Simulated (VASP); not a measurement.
A run of VASP 6.6.1 is set up as follows.

INCAR

```
PREC = Accurate
ENCUT = 520
EDIFF = 1E-6
ISMEAR = 0
SIGMA = 0.1
LREAL = False
LASPH = True
NELM = 150
ALGO = Normal
ISIF = 2
LWAVE = False
LCHARG = True
ISPIN = 2
MAGMOM = 0 0 0 2
LORBIT = 11
LMAXMIX = 4
LDIPOL = True
IDIPOL = 3
DIPOL = 0.5 0.5 0.352
GGA = CA
LELF = True
LVHAR = True
LVACPOTAV = True
NBANDS = 28
```

Contents of KPOINTS:

```
Automatic mesh
0
Gamma
  12 12 1
```

Contents of POSCAR:

```
Ir3C
1.0
    2.6946510889      0.0000000000      0.0000000000
   -1.3473255444      2.3336362973      0.0000000000
    0.0000000000      0.0000000000     21.2769546740
Ir C
3 1
Direct
    0.6666666667      0.3333333333      0.1879968286
    0.3333333333      0.6666666667      0.2885049938
    0.0000000000      0.0000000000      0.3890103072
    0.3333333333     -0.3333333333      0.5408177463
```

Potentials or basis: VASP PAW LDA potentials, release 64 (Ir, C).

The run is started by

```bash
$ cat potpaw_LDA.64/Ir/POTCAR potpaw_LDA.64/C/POTCAR > POTCAR
$ mpirun -np 1 vasp_std > vasp.out
```

Problem. What does it give for the largest force?

Solution. 0.712 eV/Å.

Problem. What does it give for the site moments?

Solution. Ir -0.00, -0.01 (each value once); C +0.08 μB.

Forces on the atoms (eV/Å):
```
Ir   0.000  0.000 -0.166
Ir   0.000  0.000  0.178
Ir   0.000  0.000  0.699
C    0.000  0.000 -0.712
```

Run time: the LDA single point behind this (4 atoms in its input) needed 2.7 min of wall time on one MPI rank of Intel Xeon 6975P-C (Granite Rapids). The host was shared with other jobs.
